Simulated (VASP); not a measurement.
# SbPb (Cmmm) in VASP: further runs

Runs on SbPb. Level: LDA. Tasks: single point, relaxation of cell and atoms.

All numbers are computed with VASP 6.6.1; they aren't measurements. Logs are shortened: lines on timing, memory, paths and dates and some standing lists are left out, and cuts for length are marked.

### Step 1. The cell of the first run

It takes space group Cmmm (No. 65, orthorhombic). Conventional cell: a = 3.758 Å, b = 4.960 Å, c = 5.189 Å, α = 90.00°, β = 90.00°, γ = 90.00°. Within 4.1 Å of Sb (site symmetry mmm) lie 6 Sb at 3.11 to 3.76 Å and 8 Pb at 3.20 to 3.59 Å. Pb (site symmetry mmm) has 6 Pb at 3.11 to 3.76 Å and 8 Sb at 3.20 to 3.59 Å within 4.1 Å.

### Step 2. Single point, LDA

File INCAR:

```
  PREC = Accurate
  ENCUT = 500
  EDIFF = 1E-6
  ISMEAR = 0
  SIGMA = 0.15
  LREAL = F
  LASPH = T
  NELM = 120
  ALGO = Normal
  ISIF = 2
  LWAVE = F
  LCHARG = F
  GGA = CA
  NBANDS = 16
  GGA_COMPAT = F
```

File KPOINTS:

```
regular mesh
0
Gamma
  9 9 6
```

File POSCAR:

```
SbPb
1.0
    1.8791057021     -2.4801599593      0.0000000000
    1.8791057021      2.4801599593      0.0000000000
    0.0000000000      0.0000000000      5.1885663784
Sb Pb
1 1
Direct
    0.5000000000      0.5000000000      0.5000000000
    0.0000000000      0.0000000000      0.0000000000
```

Potentials or basis: VASP PAW LDA potentials, release 64 (Sb, Pb_d).

On the command line:

```
> cat potpaw_LDA.64/Sb/POTCAR potpaw_LDA.64/Pb_d/POTCAR > POTCAR
> mpirun -np 1 vasp_std > vasp.out
```

OUTCAR:

```text
PREC = Accurate
   ENCUT = 500
   EDIFF = 1E-6
   ISMEAR = 0
   LREAL = F
   LASPH = T
   NELM = 120
   ISIF = 2
   GGA = CA

 ion  position               nearest neighbor table
   1  0.500  0.500  0.500-   2 3.20   2 3.20   2 3.20   2 3.20   2 3.59   2 3.59   2 3.59   2 3.59

   2  0.000  0.000  0.000-   1 3.20   1 3.20   1 3.20   1 3.20   1 3.59   1 3.59   1 3.59   1 3.59

  LATTYP: Found a base centered orthorhombic cell.
 ALAT       =     3.7582114042
 B/A-ratio  =     1.3198618665
 C/A-ratio  =     1.3805946022

  Lattice vectors:

 A1 = (   1.8791057021,  -2.4801599593,   0.0000000000)
 A2 = (   1.8791057021,   2.4801599593,   0.0000000000)
 A3 = (   0.0000000000,   0.0000000000,   5.1885663784)

Analysis of symmetry for initial positions (statically):
=====================================================================
 Subroutine PRICEL returns:
 Original cell was already a primitive cell.

 Routine SETGRP: Setting up the symmetry group for a
 base centered orthorhombic supercell.

 Subroutine GETGRP returns: Found  8 space group operations
 (whereof  8 operations were pure point group operations)
 out of a pool of  8 trial point group operations.

The static configuration has the point symmetry D_2h.

Analysis of symmetry for dynamics (positions and initial velocities):
=====================================================================
 Subroutine PRICEL returns:
 Original cell was already a primitive cell.

 Routine SETGRP: Setting up the symmetry group for a
 base centered orthorhombic supercell.

 Subroutine GETGRP returns: Found  8 space group operations
 (whereof  8 operations were pure point group operations)
 out of a pool of  8 trial point group operations.

The dynamic configuration has the point symmetry D_2h.

 Subroutine INISYM returns: Found  8 space group operations
 (whereof  8 operations are pure point group operations),
 and found     1 'primitive' translations

----------------------------------------------------------------------------------------

                                     Primitive cell

  volume of cell :      48.3624

  direct lattice vectors                    reciprocal lattice vectors
     1.879105702 -2.480159959  0.000000000     0.266084020 -0.201599900  0.000000000
     1.879105702  2.480159959  0.000000000     0.266084020  0.201599900  0.000000000
     0.000000000  0.000000000  5.188566378     0.000000000  0.000000000  0.192731465

  length of vectors
     3.111628458  3.111628458  5.188566378     0.333831133  0.333831133  0.192731465

  position of ions in fractional coordinates (direct lattice)
     0.500000000  0.500000000  0.500000000
     0.000000000  0.000000000  0.000000000

  ion indices of the primitive-cell ions
   primitive index   ion index
                 1           1
                 2           2

----------------------------------------------------------------------------------------

 KPOINTS: regular mesh

Automatic generation of k-mesh.
 Grid dimensions read from file:
 generate k-points for:    9    9    6

 Generating k-lattice:

  Cartesian coordinates                     Fractional coordinates (reciprocal lattice)
     0.029564891 -0.022399989  0.000000000     0.111111111 -0.000000000  0.000000000
     0.029564891  0.022399989  0.000000000    -0.000000000  0.111111111  0.000000000
     0.000000000  0.000000000  0.032121911     0.000000000  0.000000000  0.166666667

  Length of vectors
     0.037092348  0.037092348  0.032121911

  Shift w.r.t. Gamma in fractional coordinates (k-lattice)
     0.000000000  0.000000000  0.000000000

 Subroutine IBZKPT returns following result:
 ===========================================

 Found    100 irreducible k-points:

 Following reciprocal coordinates:
            Coordinates               Weight
  0.000000  0.000000  0.000000      1.000000
  0.111111 -0.000000  0.000000      4.000000
  0.222222  0.000000  0.000000      4.000000
  0.333333 -0.000000  0.000000      4.000000
  0.444444  0.000000  0.000000      4.000000
  0.111111  0.111111  0.000000      2.000000
[... 16 lines left out ...]
 -0.333333  0.333333  0.000000      2.000000
  0.444444  0.444444  0.000000      2.000000
 [... further k-points ...]
   k-points           NKPTS =    100   k-points in BZ     NKDIM =    100   number of bands    NBANDS=     16
   number of dos      NEDOS =    301   number of ions     NIONS =      2
   total plane-waves  NPLWV =  23040
   dimension x,y,z NGX =    24 NGY =   24 NGZ =   40
   dimension x,y,z NGXF=    48 NGYF=   48 NGZF=   80
   ions per type =               1   1
   NGX,Y,Z   is equivalent  to a cutoff of  12.82, 12.82, 12.82 a.u.
   NGXF,Y,Z  is equivalent  to a cutoff of  25.65, 25.65, 25.63 a.u.
 SYSTEM =  unknown system
   PREC   = accura    normal or accurate (medium, high low for compatibility)
   ISTART =      0    job   : 0-new  1-cont  2-samecut
   ICHARG =      2    charge: 1-file 2-atom 10-const
   ISPIN  =      1    spin polarized calculation?
   LNONCOLLINEAR =      F non collinear calculations
   LSORBIT =      F    spin-orbit coupling
   LASPH  =      T    aspherical Exc in radial PAW
   ENCUT  =  500.0 eV  36.75 Ry    6.06 a.u.   5.67  5.67  9.46*2*pi/ulx,y,z
   NELM   =    120;   NELMIN=  2; NELMDL= -5     # of ELM steps
   EDIFF  = 0.1E-05   stopping-criterion for ELM
   LREAL  =      F    real-space projection
   EDIFFG = 0.1E-04   stopping-criterion for IOM
   NSW    =      0    number of steps for IOM
   IBRION =     -1    ionic relax: 0-MD 1-quasi-New 2-CG
   NFREE  =      0    steps in history (QN), initial steepest desc. (CG)
   ISIF   =      2    stress and relaxation
   ISYM   =      2    0-nonsym 1-usesym 2-fastsym
   POTIM  = 0.5000    time-step for ionic-motion
   TEBEG  =    0.0;   TEEND  =   0.0 temperature during run
   PSTRESS=    0.0 pullay stress
   NELECT =      19.0000    total number of electrons
   NUPDOWN=      -1.0000    fix difference up-down
   EMIN   =  10.00;   EMAX   =-10.00  energy-range for DOS
   EFERMI =   0.00;   METHOD = LEGACY
   ISMEAR =     0;   SIGMA  =   0.15  broadening in eV -4-tet -1-fermi 0-gaus
   EFERMI_NEDOS =   21; number of points for ismear=-14 and -15
   IALGO  =     38    algorithm
   IMIX   =      4    mixing-type and parameters
     AMIX     =   0.40;   BMIX     =  1.00
     AMIX_MAG =   1.60;   BMIX_MAG =  1.00
  volume/ion in A,a.u.               =      24.18       163.18
  Fermi-wavevector in a.u.,A,eV,Ry     =   1.199011  2.265803 19.560117  1.437628
  Thomas-Fermi vector in A             =   2.334885
   LORBIT       =      0    0 simple, 1 ext, 2 COOP (PROOUT), +10 PAW based schemes
   GGA     = CA    functional components
   LHFCALC =     F    Hartree Fock is set to
   AEXX    =    0.0000 exact exchange contribution
   IVDW    =     0    specifies the selected vdW correction
   LEPSILON=     F    determine dielectric tensor
   LRPA    =     F    only Hartree local field effects (RPA)
 non-spin polarized calculation
 Gauss-broadening in eV      SIGMA  =   0.15
  energy-cutoff  :      500.00
  volume of cell :       48.36
 maximum number of plane-waves:      1242
   NGX = 11   NGY = 11   NGZ = 19

 number of electron      18.9999998 magnetization

 Free energy of the ion-electron system (eV)
  ---------------------------------------------------
  ext. energy  EPLUGINS =         0.00000000
  ---------------------------------------------------
  free energy    TOTEN  =        -8.70333539 eV

  energy without entropy =       -8.69148337  energy(sigma->0) =       -8.69740938

 E-fermi :   9.9365     XC(G=0): -11.2083

 val. band max:        9.9251764282   @ k =   0.3333   0.2222   0.5000
 cond. band min:       9.9414944496   @ k =   0.4444   0.0000   0.0000
 fundamental gap:      0.0163180214
 Fermi energy:         9.9364956202

 k-point     1 :       0.0000    0.0000    0.0000
  band No.  band energies     occupation
      1      -7.7631      2.00000
      2      -7.5826      2.00000
      3      -7.1908      2.00000
      4      -7.1282      2.00000
      5      -7.1248      2.00000
      6      -3.7988      2.00000
[... 8 lines left out ...]
     15      18.3716      0.00000
     16      21.1192      0.00000

 k-point     2 :       0.1111   -0.0000    0.0000
  band No.  band energies     occupation
      1      -7.7283      2.00000
      2      -7.5427      2.00000
      3      -7.2150      2.00000
      4      -7.1394      2.00000
      5      -7.1387      2.00000
      6      -3.5774      2.00000
[... 8 lines left out ...]
     15      19.5529      0.00000
     16      20.0500      0.00000

 k-point     3 :       0.2222    0.0000    0.0000
  band No.  band energies     occupation
      1      -7.6938      2.00000
      2      -7.3986      2.00000
      3      -7.2991      2.00000
      4      -7.1570      2.00000
      5      -7.1511      2.00000
      6      -2.9085      2.00000
[... 8 lines left out ...]
     15      19.9672      0.00000
     16      20.4309      0.00000

 k-point     4 :       0.3333   -0.0000    0.0000
  band No.  band energies     occupation
      1      -7.6940      2.00000
      2      -7.4009      2.00000
      3      -7.2456      2.00000
      4      -7.1544      2.00000
      5      -7.1311      2.00000
      6      -1.7973      2.00000
[... 8 lines left out ...]
     15      20.3024      0.00000
     16      20.7715      0.00000
[... 324 lines left out ...]
 k-point    22 :      -0.4444    0.3333    0.0000
  band No.  band energies     occupation
      1      -7.5216      2.00000
      2      -7.4238      2.00000
      3      -7.3232      2.00000
      4      -7.2089      2.00000
      5      -6.9637      2.00000
      6       0.2785      2.00000
[... 8 lines left out ...]
     15      15.5627      0.00000
     16      18.5090      0.00000

 k-point    23 :      -0.3333    0.3333    0.0000
  band No.  band energies     occupation
      1      -7.4811      2.00000
      2      -7.3786      2.00000
      3      -7.3109      2.00000
      4      -7.2394      2.00000
      5      -7.0829      2.00000
      6      -0.8653      2.00000
[... 8 lines left out ...]
     15      16.9511      0.00000
     16      17.6183      0.00000

 k-point    24 :       0.4444    0.4444    0.0000
  band No.  band energies     occupation
      1      -7.5730      2.00000
      2      -7.4425      2.00000
      3      -7.3541      2.00000
      4      -7.1473      2.00000
      5      -6.8710      2.00000
      6       1.9274      2.00000
[... 8 lines left out ...]
     15      14.0577      0.00000
     16      18.2988      0.00000

 [... further k-points ...]

------------------------ aborting loop because EDIFF is reached ----------------------------------------

  FORCE on cell =-STRESS in cart. coord.  units (eV):
  Direction    XX          YY          ZZ          XY          YZ          ZX
  --------------------------------------------------------------------------------------
  -------------------------------------------------------------------------------------
  Total        3.0749342      3.0888524      3.0462183      0.0000000      0.0000000      0.0000000
  in kB      101.8680830    102.3291734    100.9167677      0.0000000      0.0000000      0.0000000
  external PRESSURE =     101.7046747 kB  Pullay stress =       0.0000000 kB

 VOLUME and BASIS-vectors are now :
 -----------------------------------------------------------------------------
  energy-cutoff  :      500.00
  volume of cell :       48.36
      direct lattice vectors                 reciprocal lattice vectors
     1.879105702 -2.480159959  0.000000000     0.266084020 -0.201599900  0.000000000
     1.879105702  2.480159959  0.000000000     0.266084020  0.201599900  0.000000000
     0.000000000  0.000000000  5.188566378     0.000000000  0.000000000  0.192731465

 POSITION                                       TOTAL-FORCE (eV/Angst)
 -----------------------------------------------------------------------------------
      1.87911      0.00000      2.59428        -0.000000      0.000000      0.000000
      0.00000      0.00000      0.00000         0.000000     -0.000000      0.000000
 -----------------------------------------------------------------------------------
    total drift:                                0.000000     -0.000000      0.000000

  FREE ENERGIE OF THE ION-ELECTRON SYSTEM (eV)
  ---------------------------------------------------
  free  energy   TOTEN  =        -8.7033353935 eV

  energy  without entropy=       -8.6914833742  energy(sigma->0) =       -8.69740938
```

Run time: 16 s. Hardware: 1 thread of Intel Xeon 6975P-C (Granite Rapids), shared host; peak memory 0.2 GiB.

What came out:

| Property | Result |
| --- | --- |
| Free energy | -8.7033 eV |
| Pressure | 10.2 GPa |
| Band gap on the k mesh | zero (an odd number of electrons rules out a gap without spin polarisation) |

Stress tensor (GPa, compression positive):
```
10.19  0.00  0.00
 0.00 10.23  0.00
 0.00  0.00 10.09
```

Caveat: the cell stands under pressure; spin-orbit coupling is left out, which moves the levels of the heavy elements; an odd number of electrons without spin polarisation forces a metal; a magnetic or distorted state may lie lower.

### Step 3. Single point, LDA

This run uses another cell than the first one, of 27.51 Å³/atom.

File INCAR:

```
PREC = Accurate ; ENCUT = 500
EDIFF = 1E-6 ; ISMEAR = 0
SIGMA = 0.15 ; LREAL = F
LASPH = T ; NELM = 120
ALGO = Normal ; ISIF = 2
LWAVE = F ; LCHARG = F
NBANDS = 16 ; GGA_COMPAT = F
```

KPOINTS is that of step 2.

File POSCAR:

```
SbPb
1.0
    1.9772784307     -2.5972326319      0.0000000000
    1.9772784307      2.5972326319      0.0000000000
    0.0000000000      0.0000000000      5.3568598300
Sb Pb
1 1
Direct
    0.5000000000      0.5000000000      0.5000000000
    0.0000000000      0.0000000000      0.0000000000
```

Potentials or basis: VASP PAW LDA potentials, release 64 (Sb, Pb_d).

On the command line:

```
> cat potpaw_LDA.64/Sb/POTCAR potpaw_LDA.64/Pb_d/POTCAR > POTCAR
> mpirun -np 1 vasp_std > vasp.out
```

Wall time 17 s (1 thread of Intel Xeon 6975P-C (Granite Rapids), shared host); peak memory 0.2 GiB.

The run converged. Its results:

| Quantity | Value |
| --- | --- |
| Free energy | -8.8943 eV |
| Pressure | 0.1 GPa |
| Band gap on the k mesh | zero (an odd number of electrons rules out a gap without spin polarisation) |

Levels at points of the mesh, in eV from the Fermi level:
```csv
k point,band 6,band 7,band 8,band 9,band 10,band 11,band 12,band 13
"(0.00, 0.00, 0.00)",-12.59,-8.40,-4.99,2.16,3.63,6.65,6.80,7.00
"(0.00, 0.00, 0.50)",-11.39,-11.10,-0.04,0.90,2.99,4.14,5.04,6.20
```

Caveat: spin-orbit coupling is left out, which moves the levels of the heavy elements; an odd number of electrons without spin polarisation forces a metal; a magnetic or distorted state may lie lower.

### Step 4. Relaxation of cell and atoms, LDA

This run uses another cell than the first one, of 30.34 Å³/atom.

File INCAR:

```
PREC     = Accurate       # precision mode
ENCUT    = 500            # plane-wave cutoff, eV
EDIFF    = 1E-7           # SCF threshold, eV
ISMEAR   = 0              # smearing method
SIGMA    = 0.15           # smearing width, eV
LREAL    = False          # projectors in reciprocal space
LASPH    = True           # aspherical terms in the spheres
NELM     = 120            # most SCF steps
ALGO     = Normal         # electronic algorithm
ISIF     = 3              # what is computed and relaxed
LWAVE    = False          # write WAVECAR
LCHARG   = False          # write CHGCAR
GGA      = CA             # functional
IBRION   = 2              # ionic algorithm
NSW      = 80             # ionic steps
EDIFFG   = -0.05          # ionic threshold
GGA_COMPAT= False        
NELMIN   = 4
```

KPOINTS is that of step 3.

File POSCAR:

```
SbPb
1.0
    2.0758210000     -2.6803290000      0.0000000000
    2.0758210000      2.6803290000      0.0000000000
    0.0000000000      0.0000000000      5.4534750000
Sb Pb
1 1
Direct
    0.5000000000      0.5000000000      0.5000000000
    0.0000000000      0.0000000000      0.0000000000
```

On the command line:

```
> cat potpaw_LDA.64/Sb/POTCAR potpaw_LDA.64/Pb_d/POTCAR > POTCAR
> mpirun -np 1 vasp_std > vasp.out
```

Run time: 100 s. Hardware: 1 thread of Intel Xeon 6975P-C (Granite Rapids), shared host; peak memory 0.22 GiB.

It converged, with:

- Free energy: -8.8957 eV
- Relaxed volume: 27.59 Å³/atom
- Relaxed cell: a = 3.273 Å, b = 3.273 Å, c = 5.334 Å, α = 90.00°, β = 90.00°, γ = 105.14°
- Space group after relaxing (to 0.1 Å): Cmmm (No. 65)
- Energy gained by relaxing: 42.9 meV/atom
- Ionic steps: 6
- Pressure after relaxing: -0.1 GPa
- Band gap on the k mesh: zero (an odd number of electrons rules out a gap without spin polarisation)

Stress tensor (GPa, compression positive):
```
-0.17  0.00  0.00
 0.00 -0.06  0.00
 0.00  0.00  0.01
```

Step by step:
| step | energy change (eV) | largest force (eV/Å) | pressure (GPa) | volume (Å³) |
| --- | --- | --- | --- | --- |
| 1 | 0.0000 | 0.0000 | -4.46 | 60.68 |
| 2 | -0.0759 | 0.0000 | 1.81 | 53.56 |
| 3 | -0.0845 | 0.0000 | 0.01 | 55.13 |
| 4 | -0.0845 | 0.0000 | -0.10 | 55.24 |
| 5 | -0.0850 | 0.0000 | -0.10 | 55.22 |
| 6 | -0.0859 | 0.0000 | -0.07 | 55.17 |

Final structure:
```cif
data_structure
_symmetry_space_group_name_H-M 'P 1'
_symmetry_Int_Tables_number 1
_cell_length_a 3.2735
_cell_length_b 3.2735
_cell_length_c 5.3338
_cell_angle_alpha 90.000
_cell_angle_beta 90.000
_cell_angle_gamma 105.140
_cell_volume 55.17
loop_
_atom_site_label
_atom_site_type_symbol
_atom_site_fract_x
_atom_site_fract_y
_atom_site_fract_z
_atom_site_occupancy
Sb1 Sb 0.50000 0.50000 0.50000 1
Pb1 Pb 0.00000 0.00000 0.00000 1
```

Levels at points of the mesh, in eV from the Fermi level:
| k point | band 7 | band 8 | band 9 | band 10 | band 11 | band 12 |
| --- | --- | --- | --- | --- | --- | --- |
| (0.00, 0.00, 0.00) | -8.33 | -4.95 | 2.07 | 3.53 | 6.67 | 6.69 |
| (0.00, 0.00, 0.50) | -11.07 | 0.03 | 0.98 | 2.92 | 4.05 | 4.95 |

Caveat: spin-orbit coupling is left out, which moves the levels of the heavy elements; an odd number of electrons without spin polarisation forces a metal; a magnetic or distorted state may lie lower.

(Part 1 of 2 ends here.)

The gap in the log of VASP goes by the Fermi energy; the results here count the filled bands.